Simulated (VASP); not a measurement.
TaSi2, 15 atoms in the cell. The cell holds a slab with vacuum, 15 atoms: a = 4.780 Å, b = 4.780 Å, c = 28.752 Å, α = 90.00°, β = 90.00°, γ = 120.00°. 

```yaml
Program: VASP 6.6.1
Task: relaxation of the atoms
Functional: PBE
Potentials_or_basis: VASP PAW PBE potentials, release 64 (Ta_pv, Si)
Cutoff: 450 eV
k_mesh: 6 × 6 × 1
Occupations: gaussian, width 0.1 eV
Spin: no spin polarisation
Dipole_correction: yes
Atoms_held_fixed_from_0: "[0, 1, 5, 6, 7, 8]"
Further_INCAR_settings: ALGO = Normal; EDIFF = 1e-07; NELMDL = -8; IBRION = 2; EDIFFG = -0.04; NSW = 60
```

Potentials or basis: VASP PAW PBE potentials, release 64 (Ta_pv, Si).

Run with:

```console
$ cat potpaw_PBE.64/Ta_pv/POTCAR potpaw_PBE.64/Si/POTCAR > POTCAR
$ mpirun -np 4 vasp_std > vasp.out
```

Hardware: 4 MPI ranks on Intel(R) Xeon(R) Platinum 8259CL CPU @ 2.50GHz (Skylake/Cascade Lake) (shared host).

Estimate the wall time of this run.

It took 91 min on 4 MPI ranks on Intel(R) Xeon(R) Platinum 8259CL CPU @ 2.50GHz (Skylake/Cascade Lake), with other jobs on the host, peak memory 0.88 GiB a rank. Counts: scf iterations 204, k points 20, ion steps 12.
